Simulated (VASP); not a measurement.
# MoSeS in VASP: single point with PBEsol+D3(BJ)

Aim: the single point of MoSeS with PBEsol+D3(BJ).

All numbers are computed with VASP 6.6.1; they aren't measurements. Logs are shortened: lines on timing, memory, paths and dates and some standing lists are left out, and cuts for length are marked.

### Step 1. The cell of the first run

The cell holds a slab with vacuum, 3 atoms: a = 3.178 Å, b = 3.178 Å, c = 24.600 Å, α = 90.00°, β = 90.00°, γ = 120.00°.

### Step 2. Single point, PBEsol+D3(BJ)

The input, INCAR:

```
PREC = Accurate ; ENCUT = 400
EDIFF = 1E-6 ; ISMEAR = 0
SIGMA = 0.04 ; LREAL = F
LASPH = T ; NELM = 120
ALGO = Normal ; ISIF = 2
LWAVE = F ; LCHARG = F
LDIPOL = T ; IDIPOL = 3
DIPOL = 0.5 0.5 0.376 ; GGA = PS
IVDW = 12 ; NBANDS = 20
GGA_COMPAT = F ; NELMDL = -8
```

The input, KPOINTS:

```
regular mesh
0
Gamma
  12 12 1
```

The input, POSCAR:

```
MoSeS
1.0
    3.1784744422      0.0000000000      0.0000000000
   -1.5892372211      2.7526396122      0.0000000000
    0.0000000000      0.0000000000     24.6000000000
S Mo Se
1 1 1
Direct
    0.6666666667      0.3333333333      0.3117265617
    0.3333333333      0.6666666667      0.3738784810
    0.6666666667      0.3333333333      0.4430453505
```

Potentials or basis: VASP PAW PBE potentials, release 64 (S, Mo_sv, Se).

On the command line:

```sh
$ cat potpaw_PBE.64/S/POTCAR potpaw_PBE.64/Mo_sv/POTCAR potpaw_PBE.64/Se/POTCAR > POTCAR
$ mpirun -np 1 vasp_std > vasp.out
```

OUTCAR:

```text
PREC = Accurate
   ENCUT = 400
   EDIFF = 1E-6
   ISMEAR = 0
   LREAL = F
   LASPH = T
   NELM = 120
   ISIF = 2
   GGA = PS
   IVDW = 12
   NELMDL = -8
 IVDW          = 12

 ion  position               nearest neighbor table
   1  0.667  0.333  0.312-   2 2.39   2 2.39   2 2.39
   2  0.333  0.667  0.374-   1 2.39   1 2.39   1 2.39   3 2.50   3 2.50   3 2.50
   3  0.667  0.333  0.443-   2 2.50   2 2.50   2 2.50

  LATTYP: Found a hexagonal cell.
 ALAT       =     3.1784744422
 C/A-ratio  =     7.7395619966

  Lattice vectors:

 A1 = (   3.1784744422,   0.0000000000,   0.0000000000)
 A2 = (  -1.5892372211,   2.7526396122,   0.0000000000)
 A3 = (   0.0000000000,   0.0000000000,  24.6000000000)

Analysis of symmetry for initial positions (statically):
=====================================================================
 Subroutine PRICEL returns:
 Original cell was already a primitive cell.

 Routine SETGRP: Setting up the symmetry group for a
 hexagonal supercell.

 Subroutine GETGRP returns: Found  6 space group operations
 (whereof  6 operations were pure point group operations)
 out of a pool of 24 trial point group operations.

The static configuration has the point symmetry C_3v.

Analysis of symmetry for dynamics (positions and initial velocities):
=====================================================================
 Subroutine PRICEL returns:
 Original cell was already a primitive cell.

 Routine SETGRP: Setting up the symmetry group for a
 hexagonal supercell.

 Subroutine GETGRP returns: Found  6 space group operations
 (whereof  6 operations were pure point group operations)
 out of a pool of 24 trial point group operations.

The dynamic configuration has the point symmetry C_3v.

 Subroutine INISYM returns: Found  6 space group operations
 (whereof  6 operations are pure point group operations),
 and found     1 'primitive' translations

----------------------------------------------------------------------------------------

                                     Primitive cell

  volume of cell :     215.2302

  direct lattice vectors                    reciprocal lattice vectors
     3.178474442  0.000000000  0.000000000     0.314616341  0.181643829  0.000000000
    -1.589237221  2.752639612  0.000000000     0.000000000  0.363287659  0.000000000
[... 85 lines left out ...]
   IBRION =     -1    ionic relax: 0-MD 1-quasi-New 2-CG
   NFREE  =      0    steps in history (QN), initial steepest desc. (CG)
   ISIF   =      2    stress and relaxation
   ISYM   =      2    0-nonsym 1-usesym 2-fastsym
   POTIM  = 0.5000    time-step for ionic-motion
   TEBEG  =    0.0;   TEEND  =   0.0 temperature during run
   PSTRESS=    0.0 pullay stress
   NELECT =      26.0000    total number of electrons
   NUPDOWN=      -1.0000    fix difference up-down
   EMIN   =  10.00;   EMAX   =-10.00  energy-range for DOS
   EFERMI =   0.00;   METHOD = LEGACY
   ISMEAR =     0;   SIGMA  =   0.04  broadening in eV -4-tet -1-fermi 0-gaus
   EFERMI_NEDOS =   21; number of points for ismear=-14 and -15
   IALGO  =     38    algorithm
   IMIX   =      4    mixing-type and parameters
     AMIX     =   0.40;   BMIX     =  1.00
     AMIX_MAG =   1.60;   BMIX_MAG =  1.00
  volume/ion in A,a.u.               =      71.74       484.15
  Fermi-wavevector in a.u.,A,eV,Ry     =   0.809279  1.529315  8.910895  0.654932
  Thomas-Fermi vector in A             =   1.918240
   LORBIT       =      0    0 simple, 1 ext, 2 COOP (PROOUT), +10 PAW based schemes
   GGA     = PS    functional components
   LHFCALC =     F    Hartree Fock is set to
   AEXX    =    0.0000 exact exchange contribution
   IVDW    =    12    specifies the selected vdW correction
   LEPSILON=     F    determine dielectric tensor
   LRPA    =     F    only Hartree local field effects (RPA)
 non-spin polarized calculation
 Gauss-broadening in eV      SIGMA  =   0.04
  energy-cutoff  :      400.00
  volume of cell :      215.23
 maximum number of plane-waves:      3933
 NGX is ok and might be reduce to    24
   NGX = 11   NGY = 11   NGZ = 81

 dipolmoment           0.000000      0.000000      0.000019 electrons x Angstroem

 number of electron      25.9999999 magnetization

 dipolmoment           0.000000      0.000000     -0.034237 electrons x Angstroem

 Free energy of the ion-electron system (eV)
  ---------------------------------------------------
  ext. energy  EPLUGINS =         0.00000000
  ---------------------------------------------------
  free energy    TOTEN  =       -22.47353356 eV

  energy without entropy =      -22.47353356  energy(sigma->0) =      -22.47353356

 E-fermi :  -2.2998     XC(G=0):  -3.2547

 val. band max:       -2.4831170038   @ k =   0.3333   0.3333   0.0000
 cond. band min:      -0.7512906362   @ k =   0.1667   0.1667   0.0000
 fundamental gap:      1.7318263676
 Fermi energy:        -2.2997623452

 k-point     1 :       0.0000    0.0000    0.0000
  band No.  band energies     occupation
      1     -63.1189      2.00000
      2     -37.3564      2.00000
      3     -37.0845      2.00000
      4     -37.0845      2.00000
      5     -16.9442      2.00000
      6     -15.5617      2.00000
[... 426 lines left out ...]
     19       4.7044      0.00000
     20       6.9829      0.00000

------------------------ aborting loop because EDIFF is reached ----------------------------------------

 vacuum level on the upper side and lower side of the slab       (xc-potential included)        -0.353         0.337

 Edisp (eV)   -0.81006

 E8    (eV) :    -0.5425

  FORCE on cell =-STRESS in cart. coord.  units (eV):
  Direction    XX          YY          ZZ          XY          YZ          ZX
  --------------------------------------------------------------------------------------
  -------------------------------------------------------------------------------------
  Total      -0.08791    -0.08791     0.06365     0.00000    -0.00000     0.00000
  in kB      -0.65438    -0.65438     0.47378     0.00000    -0.00000     0.00000
  external pressure =       -0.28 kB  Pullay stress =        0.00 kB

 VOLUME and BASIS-vectors are now :
 -----------------------------------------------------------------------------
  energy-cutoff  :      400.00
  volume of cell :      215.23
      direct lattice vectors                 reciprocal lattice vectors
     3.178474442  0.000000000  0.000000000     0.314616341  0.181643829  0.000000000
    -1.589237221  2.752639612  0.000000000     0.000000000  0.363287659  0.000000000
     0.000000000  0.000000000 24.600000000     0.000000000  0.000000000  0.040650407

 POSITION                                       TOTAL-FORCE (eV/Angst)
 -----------------------------------------------------------------------------------
      1.58924      0.91755      7.66847        -0.000000      0.000000     -0.030217
     -0.00000      1.83509      9.19741         0.000000     -0.000000     -0.048541
      1.58924      0.91755     10.89892         0.000000      0.000000      0.078757
 -----------------------------------------------------------------------------------
    total drift:                                0.000000     -0.000000      0.000272

  FREE ENERGIE OF THE ION-ELECTRON SYSTEM (eV)
  ---------------------------------------------------
  free  energy   TOTEN  =       -23.2835941444 eV

  energy  without entropy=      -23.2835941444  energy(sigma->0) =      -23.28359414

 vacuum level on the upper side and lower side of the slab         2.799         3.507
```

Run time: 100 s. Hardware: 1 thread of AMD EPYC 7R43 (Zen 3), shared host; peak memory 0.25 GiB.

What came out:

```
Free energy                : -23.2836 eV
Largest force              : 0.079 eV/Å
Band gap on the k mesh     : 1.73 eV (least direct gap 1.79 eV)
Dispersion energy per atom : -0.270 eV
```

Forces in eV/Å, atoms in the order of the input:
```
S    0.000  0.000 -0.030
Mo   0.000  0.000 -0.049
Se   0.000  0.000  0.079
```

Levels at points of the mesh, in eV from the valence-band top:
```tsv
k point	band 11	band 12	band 13	band 14	band 15	band 16
(0.00, 0.00, 0.00)	-1.12	-1.12	-0.16	3.01	3.01	3.40
(0.50, 0.00, 0.00)	-1.99	-0.67	-0.61	2.33	2.70	3.83
```

Caveat: the PAW data sets were made with another functional, which shifts forces and pressure a little.
